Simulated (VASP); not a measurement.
Write the native input for VASP 6.6.1 that does the following.

| Item | Value |
| --- | --- |
| Task | relaxation of cell and atoms |
| Functional | r2SCAN |
| Potentials or basis | VASP PAW PBE potentials, release 64 (Re) |
| Cutoff | 550 eV |
| k mesh | 14 × 14 × 14 |
| Occupations | fermi-dirac, width 0.05 eV |
| Spin | no spin polarisation |
| Dipole correction | no |
| Second try | crashed |
| Further INCAR settings | ALGO = All; EDIFF = 1e-07; IBRION = 2; EDIFFG = -0.005; NSW = 100; ISIF = 3 |

Re:

```
Re
1.0
     0.00000    2.02632    2.02632
     2.02632    0.00000    2.02632
     2.02632    2.02632    0.00000
Re
1
Cartesian
  0.0000 0.0000 0.0000
```

This isn't the form of Re at room conditions, which is hcp.

One way to write it, as run:

POSCAR

```
Re
1.0
    0.0000000000      2.0263214968      2.0263214968
    2.0263214968      0.0000000000      2.0263214968
    2.0263214968      2.0263214968      0.0000000000
Re
1
Direct
    0.0000000000      0.0000000000      0.0000000000
```

INCAR.step1

```
ALGO = All
EDIFF = 1E-5
EDIFFG = -0.005
ENCUT = 550
GGA = PE
GGA_COMPAT = False
IBRION = 2
ISEARCH = 1
ISIF = 3
ISMEAR = -1
KPAR = 4
LASPH = True
LCHARG = False
LREAL = False
LWAVE = True
NELM = 300
NELMIN = 4
NSW = 100
PREC = Accurate
SIGMA = 0.05
```

INCAR.step2

```
ALGO = All
EDIFF = 1E-7
EDIFFG = -0.005
ENCUT = 550
GGA_COMPAT = False
IBRION = 2
ISEARCH = 1
ISIF = 3
ISMEAR = -1
ISTART = 1
KPAR = 4
LASPH = True
LCHARG = False
LMIXTAU = True
LREAL = False
LWAVE = False
METAGGA = R2SCAN
NELM = 300
NELMIN = 4
NSW = 100
PREC = Accurate
SIGMA = 0.05
```

KPOINTS

```
k-points
0
Gamma
  14 14 14
```

Potentials or basis: VASP PAW PBE potentials, release 64 (Re).

The run is started by

```sh
$ cat potpaw_PBE.64/Re/POTCAR > POTCAR
$ cp INCAR.step1 INCAR
$ mpirun -np 4 vasp_std > vasp.out
$ cp INCAR.step2 INCAR
$ mpirun -np 4 vasp_std > vasp.out
```

It gave:

The relaxed volume is 14.76 Å³/atom. The relaxed cell is a = 2.753 Å, b = 2.753 Å, c = 2.753 Å, α = 60.00°, β = 60.00°, γ = 60.00°, the space group after relaxing (to 0.1 Å) is Fm-3m (No. 225) and the pressure after relaxing is 0.0 GPa. The band gap on the k mesh is zero (an odd number of electrons rules out a gap without spin polarisation).

Caveat: the PAW data sets were made with another functional, which shifts forces and pressure a little; spin-orbit coupling is left out, which moves the levels of the heavy elements.

Wall time 11 min on 4 MPI ranks on Intel(R) Xeon(R) Platinum 8175M CPU @ 2.50GHz (Skylake/Cascade Lake), on a shared host, peak memory 0.17 GiB a rank.
